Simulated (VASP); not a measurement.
# BaTiO3 (Pm-3m) in VASP: single point with PBEsol

Aim: the single point of BaTiO3 with PBEsol.

Everything below comes from runs of VASP 6.6.1. Logs are shortened: lines on timing, memory, paths and dates and some standing lists are left out, and cuts for length are marked.

## Step 1: The cell of the first run

Symmetry: Pm-3m, No. 221, cubic system. The conventional cell has a = 3.970 Å, b = 3.970 Å, c = 3.970 Å, α = 90.00°, β = 90.00°, γ = 90.00°. Within 3.7 Å of Ba (site symmetry m-3m) lie 12 O at 2.81 Å and 8 Ti at 3.44 Å. Within 2.6 Å of Ti (site symmetry m-3m) lie 6 O at 1.98 Å. Within 2.6 Å of O (site symmetry 4/mmm) lie 2 Ti at 1.98 Å.

## Step 2: Single point, PBEsol

File INCAR:

```
SYSTEM = BaTiO3
  PREC = Accurate
  ENCUT = 520
  EDIFF = 1E-7
  ISMEAR = 0
  SIGMA = 0.02
  LREAL = .FALSE.
  LASPH = .TRUE.
  NELM = 100
  ALGO = Normal
  ISIF = 2
  LWAVE = .FALSE.
  LCHARG = .FALSE.
  GGA = PS
  NBANDS = 28
```

File KPOINTS:

```
Automatic mesh
0
G
  14 14 14
  0 0 0
```

File POSCAR:

```
BaTiO3
1.0
    3.9698263334      0.0000000000      0.0000000000
    0.0000000000      3.9698263334      0.0000000000
    0.0000000000      0.0000000000      3.9698263334
Ba Ti O
1 1 3
Direct
    0.0000000000      0.0000000000      0.0000000000
    0.5000000000      0.5000000000      0.5000000000
    0.5000000000      0.5000000000      0.0000000000
    0.5000000000      0.0000000000      0.5000000000
    0.0000000000      0.5000000000      0.5000000000
```

Potentials or basis: VASP PAW PBE potentials, release 64 (Ba_sv, Ti_sv, O).

On the command line:

```bash
cat potpaw_PBE.64/Ba_sv/POTCAR potpaw_PBE.64/Ti_sv/POTCAR potpaw_PBE.64/O/POTCAR > POTCAR
mpirun -np 1 vasp_std > vasp.out
```

OUTCAR:

```text
SYSTEM = BaTiO3
   PREC = Accurate
   ENCUT = 520
   EDIFF = 1E-7
   ISMEAR = 0
   LREAL = .FALSE.
   LASPH = .TRUE.
   NELM = 100
   ISIF = 2
   GGA = PS

 ion  position               nearest neighbor table
   1  0.000  0.000  0.000-   3 2.81   4 2.81   5 2.81   4 2.81   5 2.81   3 2.81   5 2.81   5 2.81
                             3 2.81   4 2.81   4 2.81   3 2.81   2 3.44   2 3.44   2 3.44   2 3.44
   2  0.500  0.500  0.500-   3 1.98   4 1.98   5 1.98   3 1.98   4 1.98   5 1.98   1 3.44   1 3.44
                             1 3.44   1 3.44   1 3.44   1 3.44   1 3.44   1 3.44
   3  0.500  0.500  0.000-   2 1.98   2 1.98   1 2.81   1 2.81   1 2.81   1 2.81
   4  0.500  0.000  0.500-   2 1.98   2 1.98   1 2.81   1 2.81   1 2.81   1 2.81
   5  0.000  0.500  0.500-   2 1.98   2 1.98   1 2.81   1 2.81   1 2.81   1 2.81

  LATTYP: Found a simple cubic cell.
 ALAT       =     3.9698263334

  Lattice vectors:

 A1 = (   3.9698263334,   0.0000000000,   0.0000000000)
 A2 = (   0.0000000000,   3.9698263334,   0.0000000000)
 A3 = (   0.0000000000,   0.0000000000,   3.9698263334)

Analysis of symmetry for initial positions (statically):
=====================================================================
 Subroutine PRICEL returns:
 Original cell was already a primitive cell.

 Routine SETGRP: Setting up the symmetry group for a
 simple cubic supercell.

 Subroutine GETGRP returns: Found 48 space group operations
 (whereof 48 operations were pure point group operations)
 out of a pool of 48 trial point group operations.

The static configuration has the point symmetry O_h .

Analysis of symmetry for dynamics (positions and initial velocities):
=====================================================================
 Subroutine PRICEL returns:
 Original cell was already a primitive cell.

 Routine SETGRP: Setting up the symmetry group for a
 simple cubic supercell.

 Subroutine GETGRP returns: Found 48 space group operations
 (whereof 48 operations were pure point group operations)
 out of a pool of 48 trial point group operations.

The dynamic configuration has the point symmetry O_h .

 Subroutine INISYM returns: Found 48 space group operations
 (whereof 48 operations are pure point group operations),
 and found     1 'primitive' translations

----------------------------------------------------------------------------------------

                                     Primitive cell

  volume of cell :      62.5626

  direct lattice vectors                    reciprocal lattice vectors
     3.969826333  0.000000000  0.000000000     0.251900188  0.000000000  0.000000000
     0.000000000  3.969826333  0.000000000     0.000000000  0.251900188  0.000000000
     0.000000000  0.000000000  3.969826333     0.000000000  0.000000000  0.251900188

  length of vectors
     3.969826333  3.969826333  3.969826333     0.251900188  0.251900188  0.251900188

  position of ions in fractional coordinates (direct lattice)
     0.000000000  0.000000000  0.000000000
     0.500000000  0.500000000  0.500000000
     0.500000000  0.500000000  0.000000000
     0.500000000  0.000000000  0.500000000
     0.000000000  0.500000000  0.500000000

  ion indices of the primitive-cell ions
   primitive index   ion index
                 1           1
                 2           2
                 3           3
                 4           4
                 5           5

----------------------------------------------------------------------------------------

 KPOINTS: Automatic mesh

Automatic generation of k-mesh.
 Grid dimensions read from file:
 generate k-points for:   14   14   14

 Generating k-lattice:

  Cartesian coordinates                     Fractional coordinates (reciprocal lattice)
     0.017992871  0.000000000  0.000000000     0.071428571  0.000000000  0.000000000
     0.000000000  0.017992871  0.000000000     0.000000000  0.071428571  0.000000000
     0.000000000  0.000000000  0.017992871     0.000000000  0.000000000  0.071428571

  Length of vectors
     0.017992871  0.017992871  0.017992871

  Shift w.r.t. Gamma in fractional coordinates (k-lattice)
     0.000000000  0.000000000  0.000000000

 Subroutine IBZKPT returns following result:
 ===========================================

 Found    120 irreducible k-points:

 Following reciprocal coordinates:
            Coordinates               Weight
  0.000000  0.000000  0.000000      1.000000
  0.071429  0.000000  0.000000      6.000000
  0.142857  0.000000  0.000000      6.000000
  0.214286  0.000000  0.000000      6.000000
  0.285714  0.000000  0.000000      6.000000
  0.357143  0.000000  0.000000      6.000000
[... 16 lines left out ...]
  0.285714  0.214286  0.000000     24.000000
  0.357143  0.214286  0.000000     24.000000
 [... further k-points ...]
   k-points           NKPTS =    120   k-points in BZ     NKDIM =    120   number of bands    NBANDS=     28
   number of dos      NEDOS =    301   number of ions     NIONS =      5
   total plane-waves  NPLWV =  27000
   dimension x,y,z NGX =    30 NGY =   30 NGZ =   30
   dimension x,y,z NGXF=    60 NGYF=   60 NGZF=   60
   ions per type =               1   1   3
   NGX,Y,Z   is equivalent  to a cutoff of  12.56, 12.56, 12.56 a.u.
   NGXF,Y,Z  is equivalent  to a cutoff of  25.13, 25.13, 25.13 a.u.
 SYSTEM =  BaTiO3
   PREC   = accura    normal or accurate (medium, high low for compatibility)
   ISTART =      0    job   : 0-new  1-cont  2-samecut
   ICHARG =      2    charge: 1-file 2-atom 10-const
   ISPIN  =      1    spin polarized calculation?
   LNONCOLLINEAR =      F non collinear calculations
   LSORBIT =      F    spin-orbit coupling
   LASPH  =      T    aspherical Exc in radial PAW
   ENCUT  =  520.0 eV  38.22 Ry    6.18 a.u.   7.38  7.38  7.38*2*pi/ulx,y,z
   NELM   =    100;   NELMIN=  2; NELMDL= -5     # of ELM steps
   EDIFF  = 0.1E-06   stopping-criterion for ELM
   LREAL  =      F    real-space projection
   EDIFFG = 0.1E-05   stopping-criterion for IOM
   NSW    =      0    number of steps for IOM
   IBRION =     -1    ionic relax: 0-MD 1-quasi-New 2-CG
   NFREE  =      0    steps in history (QN), initial steepest desc. (CG)
   ISIF   =      2    stress and relaxation
   ISYM   =      2    0-nonsym 1-usesym 2-fastsym
   POTIM  = 0.5000    time-step for ionic-motion
   TEBEG  =    0.0;   TEEND  =   0.0 temperature during run
   PSTRESS=    0.0 pullay stress
   NELECT =      40.0000    total number of electrons
   NUPDOWN=      -1.0000    fix difference up-down
   EMIN   =  10.00;   EMAX   =-10.00  energy-range for DOS
   EFERMI =   0.00;   METHOD = LEGACY
   ISMEAR =     0;   SIGMA  =   0.02  broadening in eV -4-tet -1-fermi 0-gaus
   EFERMI_NEDOS =   21; number of points for ismear=-14 and -15
   IALGO  =     38    algorithm
   IMIX   =      4    mixing-type and parameters
     AMIX     =   0.40;   BMIX     =  1.00
     AMIX_MAG =   1.60;   BMIX_MAG =  1.00
  volume/ion in A,a.u.               =      12.51        84.44
  Fermi-wavevector in a.u.,A,eV,Ry     =   1.410338  2.665153 27.062727  1.989054
  Thomas-Fermi vector in A             =   2.532302
   LORBIT       =      0    0 simple, 1 ext, 2 COOP (PROOUT), +10 PAW based schemes
   GGA     = PS    functional components
   LHFCALC =     F    Hartree Fock is set to
   AEXX    =    0.0000 exact exchange contribution
   IVDW    =     0    specifies the selected vdW correction
   LEPSILON=     F    determine dielectric tensor
   LRPA    =     F    only Hartree local field effects (RPA)
 non-spin polarized calculation
 Gauss-broadening in eV      SIGMA  =   0.02
  energy-cutoff  :      520.00
  volume of cell :       62.56
 maximum number of plane-waves:      1743
 NGX is ok and might be reduce to    30

 number of electron      39.9999978 magnetization

 Free energy of the ion-electron system (eV)
  ---------------------------------------------------
  ext. energy  EPLUGINS =         0.00000000
  ---------------------------------------------------
  free energy    TOTEN  =       -41.97685899 eV

  energy without entropy =      -41.97685899  energy(sigma->0) =      -41.97685899

 E-fermi :   4.1413     XC(G=0): -11.6479

 val. band max:        3.8830288762   @ k =   0.5000   0.5000   0.5000
 cond. band min:       5.6281462071   @ k =   0.0000   0.0000   0.0000
 fundamental gap:      1.7451173309
 Fermi energy:         4.1413145291

 k-point     1 :       0.0000    0.0000    0.0000
  band No.  band energies     occupation
      1     -52.3829      2.00000
      2     -28.7213      2.00000
      3     -28.7213      2.00000
      4     -28.7213      2.00000
      5     -20.8231      2.00000
      6     -12.9876      2.00000
[... 20 lines left out ...]
     27       8.8233      0.00000
     28      11.3425      0.00000

 k-point     2 :       0.0714    0.0000    0.0000
  band No.  band energies     occupation
      1     -52.3828      2.00000
      2     -28.7243      2.00000
      3     -28.7212      2.00000
      4     -28.7212      2.00000
      5     -20.8163      2.00000
      6     -12.9902      2.00000
[... 20 lines left out ...]
     27       8.9311      0.00000
     28      11.4706      0.00000

 k-point     3 :       0.1429    0.0000    0.0000
  band No.  band energies     occupation
      1     -52.3826      2.00000
      2     -28.7328      2.00000
      3     -28.7208      2.00000
      4     -28.7208      2.00000
      5     -20.7972      2.00000
      6     -13.0072      2.00000
[... 20 lines left out ...]
     27       9.2419      0.00000
     28      11.8426      0.00000

 k-point     4 :       0.2143    0.0000    0.0000
  band No.  band energies     occupation
      1     -52.3824      2.00000
      2     -28.7451      2.00000
      3     -28.7203      2.00000
      4     -28.7203      2.00000
      5     -20.7693      2.00000
      6     -13.0529      2.00000
[... 578 lines left out ...]
     27      10.5784      0.00000
     28      12.4736      0.00000

 k-point    23 :       0.2857    0.2143    0.0000
  band No.  band energies     occupation
      1     -52.3816      2.00000
      2     -28.7573      2.00000
      3     -28.7432      2.00000
      4     -28.7189      2.00000
      5     -20.6962      2.00000
      6     -12.9971      2.00000
[... 20 lines left out ...]
     27      11.1534      0.00000
     28      12.6278      0.00000

 k-point    24 :       0.3571    0.2143    0.0000
  band No.  band energies     occupation
      1     -52.3814      2.00000
      2     -28.7693      2.00000
      3     -28.7425      2.00000
      4     -28.7184      2.00000
      5     -20.6717      2.00000
      6     -13.0218      2.00000
[... 20 lines left out ...]
     27      11.7477      0.00000
     28      12.7549      0.00000

 [... further k-points ...]

------------------------ aborting loop because EDIFF is reached ----------------------------------------

  FORCE on cell =-STRESS in cart. coord.  units (eV):
  Direction    XX          YY          ZZ          XY          YZ          ZX
  --------------------------------------------------------------------------------------
  -------------------------------------------------------------------------------------
  Total        0.7865055      0.7865055      0.7865055     -0.0000000      0.0000000      0.0000000
  in kB       20.1417800     20.1417800     20.1417800     -0.0000000      0.0000000      0.0000000
  external PRESSURE =      20.1417800 kB  Pullay stress =       0.0000000 kB

 VOLUME and BASIS-vectors are now :
 -----------------------------------------------------------------------------
  energy-cutoff  :      520.00
  volume of cell :       62.56
      direct lattice vectors                 reciprocal lattice vectors
     3.969826333  0.000000000  0.000000000     0.251900188  0.000000000  0.000000000
     0.000000000  3.969826333  0.000000000     0.000000000  0.251900188  0.000000000
     0.000000000  0.000000000  3.969826333     0.000000000  0.000000000  0.251900188

 POSITION                                       TOTAL-FORCE (eV/Angst)
 -----------------------------------------------------------------------------------
      0.00000      0.00000      0.00000         0.000000      0.000000      0.000000
      1.98491      1.98491      1.98491         0.000000      0.000000      0.000000
      1.98491      1.98491      0.00000         0.000000      0.000000      0.000000
      1.98491      0.00000      1.98491         0.000000      0.000000      0.000000
      0.00000      1.98491      1.98491         0.000000      0.000000      0.000000
 -----------------------------------------------------------------------------------
    total drift:                                0.000000      0.000000     -0.000000

  FREE ENERGIE OF THE ION-ELECTRON SYSTEM (eV)
  ---------------------------------------------------
  free  energy   TOTEN  =       -41.9768589874 eV

  energy  without entropy=      -41.9768589874  energy(sigma->0) =      -41.97685899
```

Wall time 3.3 min (1 thread of Intel Xeon Platinum 8259CL at 2.50GHz (Skylake/Cascade Lake), shared host); peak memory 0.32 GiB.

Results:

| Item | Value |
| --- | --- |
| Free energy | -41.9769 eV |
| Pressure | 2.0 GPa |
| Band gap on the k mesh | 1.75 eV (least direct gap 1.87 eV) |

Levels at points of the mesh, in eV from the valence-band top:
```
           k point  band 16  band 17  band 18  band 19  band 20  band 21  band 22  band 23  band 24  band 25
(0.00, 0.00, 0.00)    -1.15    -1.15    -0.12    -0.12    -0.12     1.75     1.75     1.75     4.11     4.11
(0.50, 0.00, 0.00)    -2.03    -1.89    -1.89    -0.72    -0.72     1.92     3.61     3.61     4.12     6.19
(0.50, 0.50, 0.00)    -2.83    -1.73    -0.86    -0.86    -0.10     3.62     3.62     4.04     4.99     7.91
(0.50, 0.50, 0.50)    -2.41    -2.41     0.00     0.00     0.00     4.33     4.33     4.33     6.74     6.74
```

Caveat: the PAW data sets were made with another functional, which shifts forces and pressure a little; spin-orbit coupling is left out, which moves the levels of the heavy elements. A k mesh can miss the band edges.
